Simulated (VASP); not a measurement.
# TiNiS2 (P-6m2) in VASP: further runs

The runs below take TiNiS2 through single point, relaxation of cell and atoms, with PBE.

Everything below comes from runs of VASP 6.6.1. Logs are shortened: lines on timing, memory, paths and dates and some standing lists are left out, and cuts for length are marked.

## (1) The cell of the first run

It takes space group P-6m2 (No. 187, hexagonal). The conventional cell has a = 3.320 Å, b = 3.320 Å, c = 6.041 Å, α = 90.00°, β = 90.00°, γ = 120.00°. Within 3.4 Å of Ti (site symmetry -6m2) lie 6 S at 2.45 Å and 2 Ni at 3.02 Å and 6 Ti at 3.32 Å. Within 3.4 Å of Ni (site symmetry -6m2) lie 6 S at 2.43 Å and 2 Ti at 3.02 Å and 6 Ni at 3.32 Å. S (site symmetry 3m) has 3 Ni at 2.43 Å and 3 Ti at 2.45 Å and 8 S at 3.00 to 3.32 Å within 3.4 Å.

## (2) Single point, PBE

The input, INCAR:

```
SYSTEM = TiNiS2
PREC = Accurate
ENCUT = 520
EDIFF = 1E-6
ISMEAR = 0
SIGMA = 0.1
LREAL = .FALSE.
LASPH = .TRUE.
NELM = 60
ALGO = Normal
ISIF = 2
LWAVE = .FALSE.
LCHARG = .FALSE.
GGA = PE
NBANDS = 25
```

The input, KPOINTS:

```
Automatic mesh
0
G
  18 18 8
  0 0 0
```

The input, POSCAR:

```
TiNiS2
1.0
    3.3200534272      0.0000000000      0.0000000000
   -1.6600267136      2.8752506099      0.0000000000
    0.0000000000      0.0000000000      6.0406577993
Ti Ni S
1 1 2
Direct
    0.6666666667      0.3333333333      0.0000000000
    0.6666666667      0.3333333333      0.5000000000
    0.0000000000      0.0000000000      0.2516766120
    0.0000000000      0.0000000000      0.7483233880
```

Potentials or basis: VASP PAW PBE potentials, release 64 (Ti_sv, Ni, S).

Launch:

```console
$ cat potpaw_PBE.64/Ti_sv/POTCAR potpaw_PBE.64/Ni/POTCAR potpaw_PBE.64/S/POTCAR > POTCAR
$ mpirun -np 1 vasp_std > vasp.out
```

OUTCAR:

```text
SYSTEM = TiNiS2
   PREC = Accurate
   ENCUT = 520
   EDIFF = 1E-6
   ISMEAR = 0
   LREAL = .FALSE.
   LASPH = .TRUE.
   NELM = 60
   ISIF = 2
   GGA = PE

 ion  position               nearest neighbor table
   1  0.667  0.333  0.000-   3 2.45   4 2.45   3 2.45   4 2.45   3 2.45   4 2.45
   2  0.667  0.333  0.500-   3 2.43   4 2.43   3 2.43   4 2.43   3 2.43   4 2.43
   3  0.000  0.000  0.252-   2 2.43   2 2.43   2 2.43   1 2.45   1 2.45   1 2.45
   4  0.000  0.000  0.748-   2 2.43   2 2.43   2 2.43   1 2.45   1 2.45   1 2.45

  LATTYP: Found a hexagonal cell.
 ALAT       =     3.3200534272
 C/A-ratio  =     1.8194459613

  Lattice vectors:

 A1 = (   3.3200534272,   0.0000000000,   0.0000000000)
 A2 = (  -1.6600267136,   2.8752506099,   0.0000000000)
 A3 = (   0.0000000000,   0.0000000000,   6.0406577993)

Analysis of symmetry for initial positions (statically):
=====================================================================
 Subroutine PRICEL returns:
 Original cell was already a primitive cell.

 Routine SETGRP: Setting up the symmetry group for a
 hexagonal supercell.

 Subroutine GETGRP returns: Found 12 space group operations
 (whereof 12 operations were pure point group operations)
 out of a pool of 24 trial point group operations.

The static configuration has the point symmetry D_3h.

Analysis of symmetry for dynamics (positions and initial velocities):
=====================================================================
 Subroutine PRICEL returns:
 Original cell was already a primitive cell.

 Routine SETGRP: Setting up the symmetry group for a
 hexagonal supercell.

 Subroutine GETGRP returns: Found 12 space group operations
 (whereof 12 operations were pure point group operations)
 out of a pool of 24 trial point group operations.

The dynamic configuration has the point symmetry D_3h.

 Subroutine INISYM returns: Found 12 space group operations
 (whereof 12 operations are pure point group operations),
 and found     1 'primitive' translations

----------------------------------------------------------------------------------------

                                     Primitive cell

  volume of cell :      57.6640

  direct lattice vectors                    reciprocal lattice vectors
     3.320053427  0.000000000  0.000000000     0.301199972  0.173897885  0.000000000
    -1.660026714  2.875250610  0.000000000     0.000000000  0.347795770  0.000000000
     0.000000000  0.000000000  6.040657799     0.000000000  0.000000000  0.165544885

  length of vectors
     3.320053427  3.320053427  6.040657799     0.347795770  0.347795770  0.165544885

  position of ions in fractional coordinates (direct lattice)
     0.666666667  0.333333333  0.000000000
     0.666666667  0.333333333  0.500000000
     0.000000000  0.000000000  0.251676612
     0.000000000  0.000000000  0.748323388

  ion indices of the primitive-cell ions
   primitive index   ion index
                 1           1
                 2           2
                 3           3
                 4           4

----------------------------------------------------------------------------------------

 KPOINTS: Automatic mesh

Automatic generation of k-mesh.
 Grid dimensions read from file:
 generate k-points for:   18   18    8

 Generating k-lattice:

  Cartesian coordinates                     Fractional coordinates (reciprocal lattice)
     0.016733332  0.009660994  0.000000000     0.055555556  0.000000000  0.000000000
     0.000000000  0.019321987  0.000000000     0.000000000  0.055555556  0.000000000
     0.000000000  0.000000000  0.020693111     0.000000000  0.000000000  0.125000000

  Length of vectors
     0.019321987  0.019321987  0.020693111

  Shift w.r.t. Gamma in fractional coordinates (k-lattice)
     0.000000000  0.000000000  0.000000000

 Subroutine IBZKPT returns following result:
 ===========================================

 Found    185 irreducible k-points:

 Following reciprocal coordinates:
            Coordinates               Weight
  0.000000  0.000000  0.000000      1.000000
  0.055556  0.000000  0.000000      6.000000
  0.111111  0.000000  0.000000      6.000000
  0.166667  0.000000  0.000000      6.000000
  0.222222  0.000000  0.000000      6.000000
  0.277778  0.000000  0.000000      6.000000
[... 16 lines left out ...]
  0.333333  0.111111  0.000000     12.000000
  0.388889  0.111111  0.000000     12.000000
 [... further k-points ...]
   k-points           NKPTS =    185   k-points in BZ     NKDIM =    185   number of bands    NBANDS=     25
   number of dos      NEDOS =    301   number of ions     NIONS =      4
   total plane-waves  NPLWV =  37632
   dimension x,y,z NGX =    28 NGY =   28 NGZ =   48
   dimension x,y,z NGXF=    56 NGYF=   56 NGZF=   96
   ions per type =               1   1   2
   NGX,Y,Z   is equivalent  to a cutoff of  14.02, 14.02, 13.21 a.u.
   NGXF,Y,Z  is equivalent  to a cutoff of  28.04, 28.04, 26.42 a.u.
 SYSTEM =  TiNiS2
   PREC   = accura    normal or accurate (medium, high low for compatibility)
   ISTART =      0    job   : 0-new  1-cont  2-samecut
   ICHARG =      2    charge: 1-file 2-atom 10-const
   ISPIN  =      1    spin polarized calculation?
   LNONCOLLINEAR =      F non collinear calculations
   LSORBIT =      F    spin-orbit coupling
   LASPH  =      T    aspherical Exc in radial PAW
   ENCUT  =  520.0 eV  38.22 Ry    6.18 a.u.   6.17  6.17 11.23*2*pi/ulx,y,z
   NELM   =     60;   NELMIN=  2; NELMDL= -5     # of ELM steps
   EDIFF  = 0.1E-05   stopping-criterion for ELM
   LREAL  =      F    real-space projection
[... 7 lines left out ...]
   TEBEG  =    0.0;   TEEND  =   0.0 temperature during run
   PSTRESS=    0.0 pullay stress
   NELECT =      34.0000    total number of electrons
   NUPDOWN=      -1.0000    fix difference up-down
   EMIN   =  10.00;   EMAX   =-10.00  energy-range for DOS
   EFERMI =   0.00;   METHOD = LEGACY
   ISMEAR =     0;   SIGMA  =   0.10  broadening in eV -4-tet -1-fermi 0-gaus
   EFERMI_NEDOS =   21; number of points for ismear=-14 and -15
   IALGO  =     38    algorithm
   IMIX   =      4    mixing-type and parameters
     AMIX     =   0.40;   BMIX     =  1.00
     AMIX_MAG =   1.60;   BMIX_MAG =  1.00
  volume/ion in A,a.u.               =      14.42        97.28
  Fermi-wavevector in a.u.,A,eV,Ry     =   1.372775  2.594169 25.640344  1.884512
  Thomas-Fermi vector in A             =   2.498352
   LORBIT       =      0    0 simple, 1 ext, 2 COOP (PROOUT), +10 PAW based schemes
   GGA     = PE    functional components
   LHFCALC =     F    Hartree Fock is set to
   AEXX    =    0.0000 exact exchange contribution
   IVDW    =     0    specifies the selected vdW correction
   LEPSILON=     F    determine dielectric tensor
   LRPA    =     F    only Hartree local field effects (RPA)
 non-spin polarized calculation
 Gauss-broadening in eV      SIGMA  =   0.10
  energy-cutoff  :      520.00
  volume of cell :       57.66
 maximum number of plane-waves:      1582
 NGX is ok and might be reduce to    28
   NGX = 13   NGY = 13   NGZ = 23

 number of electron      33.9999996 magnetization

 Free energy of the ion-electron system (eV)
  ---------------------------------------------------
  ext. energy  EPLUGINS =         0.00000000
  ---------------------------------------------------
  free energy    TOTEN  =       -24.80123540 eV

  energy without entropy =      -24.78970354  energy(sigma->0) =      -24.79546947

 E-fermi :   8.9750     XC(G=0): -11.6456

 val. band max:        8.9733551232   @ k =   0.1667   0.1667   0.1250
 cond. band min:       8.9809516146   @ k =   0.3333   0.2778   0.0000
 fundamental gap:      0.0075964913
 Fermi energy:         8.9749572024

 k-point     1 :       0.0000    0.0000    0.0000
  band No.  band energies     occupation
      1     -48.3314      2.00000
      2     -24.7294      2.00000
      3     -24.4927      2.00000
      4     -24.4927      2.00000
      5      -6.6114      2.00000
      6      -4.8378      2.00000
[... 17 lines left out ...]
     24      15.5545      0.00000
     25      16.3394      0.00000

 k-point     2 :       0.0556    0.0000    0.0000
  band No.  band energies     occupation
      1     -48.3309      2.00000
      2     -24.7283      2.00000
      3     -24.4981      2.00000
      4     -24.4939      2.00000
      5      -6.5739      2.00000
      6      -4.8169      2.00000
[... 17 lines left out ...]
     24      15.7522      0.00000
     25      16.2696      0.00000

 k-point     3 :       0.1111    0.0000    0.0000
  band No.  band energies     occupation
      1     -48.3294      2.00000
      2     -24.7252      2.00000
      3     -24.5133      2.00000
      4     -24.4974      2.00000
      5      -6.4636      2.00000
      6      -4.7556      2.00000
[... 17 lines left out ...]
     24      16.1663      0.00000
     25      16.2348      0.00000

 k-point     4 :       0.1667    0.0000    0.0000
  band No.  band energies     occupation
      1     -48.3271      2.00000
      2     -24.7204      2.00000
      3     -24.5365      2.00000
      4     -24.5026      2.00000
      5      -6.2869      2.00000
      6      -4.6578      2.00000
[... 17 lines left out ...]
     24      16.1176      0.00000
     25      16.5401      0.00000

 k-point     5 :       0.2222    0.0000    0.0000
  band No.  band energies     occupation
      1     -48.3242      2.00000
      2     -24.7144      2.00000
      3     -24.5648      2.00000
      4     -24.5090      2.00000
      5      -6.0556      2.00000
      6      -4.5309      2.00000
[... 17 lines left out ...]
     24      15.4940      0.00000
     25      16.5938      0.00000

 k-point     6 :       0.2778    0.0000    0.0000
  band No.  band energies     occupation
      1     -48.3212      2.00000
      2     -24.7081      2.00000
      3     -24.5949      2.00000
      4     -24.5159      2.00000
      5      -5.7880      2.00000
      6      -4.3858      2.00000
[... 17 lines left out ...]
     24      14.6625      0.00000
     25      16.1650      0.00000
[... 393 lines left out ...]
 k-point    21 :       0.2222    0.1111    0.0000
  band No.  band energies     occupation
      1     -48.3203      2.00000
      2     -24.7062      2.00000
      3     -24.5981      2.00000
      4     -24.5239      2.00000
      5      -5.7036      2.00000
      6      -4.3389      2.00000
[... 17 lines left out ...]
     24      14.9817      0.00000
     25      16.4068      0.00000

 k-point    22 :       0.2778    0.1111    0.0000
  band No.  band energies     occupation
      1     -48.3176      2.00000
      2     -24.7006      2.00000
      3     -24.6224      2.00000
      4     -24.5321      2.00000
      5      -5.4379      2.00000
      6      -4.1970      2.00000
[... 17 lines left out ...]
     24      14.7319      0.00000
     25      16.0150      0.00000

 k-point    23 :       0.3333    0.1111    0.0000
  band No.  band energies     occupation
      1     -48.3154      2.00000
      2     -24.6960      2.00000
      3     -24.6420      2.00000
      4     -24.5387      2.00000
      5      -5.1997      2.00000
      6      -4.0725      2.00000
[... 17 lines left out ...]
     24      14.5928      0.00000
     25      15.6400      0.00000

 k-point    24 :       0.3889    0.1111    0.0000
  band No.  band energies     occupation
      1     -48.3140      2.00000
      2     -24.6931      2.00000
      3     -24.6548      2.00000
      4     -24.5431      2.00000
      5      -5.0311      2.00000
      6      -3.9863      2.00000
[... 17 lines left out ...]
     24      14.5141      0.00000
     25      15.3595      0.00000

 [... further k-points ...]

------------------------ aborting loop because EDIFF is reached ----------------------------------------

  FORCE on cell =-STRESS in cart. coord.  units (eV):
  Direction    XX          YY          ZZ          XY          YZ          ZX
  --------------------------------------------------------------------------------------
  -------------------------------------------------------------------------------------
  Total        0.0130902      0.0130902      0.0472606      0.0000000      0.0000000      0.0000000
  in kB        0.3637084      0.3637084      1.3131214      0.0000000      0.0000000      0.0000000
  external PRESSURE =       0.6801794 kB  Pullay stress =       0.0000000 kB

 VOLUME and BASIS-vectors are now :
 -----------------------------------------------------------------------------
  energy-cutoff  :      520.00
  volume of cell :       57.66
      direct lattice vectors                 reciprocal lattice vectors
     3.320053427  0.000000000  0.000000000     0.301199972  0.173897885  0.000000000
    -1.660026714  2.875250610  0.000000000     0.000000000  0.347795770  0.000000000
     0.000000000  0.000000000  6.040657799     0.000000000  0.000000000  0.165544885

 POSITION                                       TOTAL-FORCE (eV/Angst)
 -----------------------------------------------------------------------------------
      1.66003      0.95842      0.00000        -0.000000     -0.000000      0.000000
      1.66003      0.95842      3.02033         0.000000      0.000000      0.000000
      0.00000      0.00000      1.52029        -0.000000      0.000000     -0.000877
      0.00000      0.00000      4.52037        -0.000000      0.000000      0.000877
 -----------------------------------------------------------------------------------
    total drift:                                0.000000     -0.000000      0.000000

  FREE ENERGIE OF THE ION-ELECTRON SYSTEM (eV)
  ---------------------------------------------------
  free  energy   TOTEN  =       -24.8012353955 eV

  energy  without entropy=      -24.7897035443  energy(sigma->0) =      -24.79546947
```

Wall time 2.5 min (1 thread of Intel Xeon 6975P-C (Granite Rapids), shared host); peak memory 0.39 GiB.

Results:

| Item | Value |
| --- | --- |
| Free energy | -24.8012 eV |
| Pressure | 0.1 GPa |
| Band gap on the k mesh | zero (bands 17 and 18 overlap by 0.07 eV) |

Stress tensor (GPa, compression positive):
```
0.04 0.00 0.00
0.00 0.04 0.00
0.00 0.00 0.13
```

Levels at points of the mesh, in eV from the Fermi level:
```
           k point  band 15  band 16  band 17  band 18  band 19  band 20
(0.00, 0.00, 0.00)    -1.20    -0.61    -0.61     0.72     1.86     1.86
(0.50, 0.00, 0.00)    -0.91    -0.81    -0.78     0.32     1.88     1.97
(0.00, 0.00, 0.50)    -1.40    -0.88    -0.88     0.79     2.07     2.07
(0.50, 0.00, 0.50)    -0.98    -0.92    -0.22     0.05     1.68     2.04
```

Caveat: the run has no spin polarisation.

(Continued in part 2 of 2.)
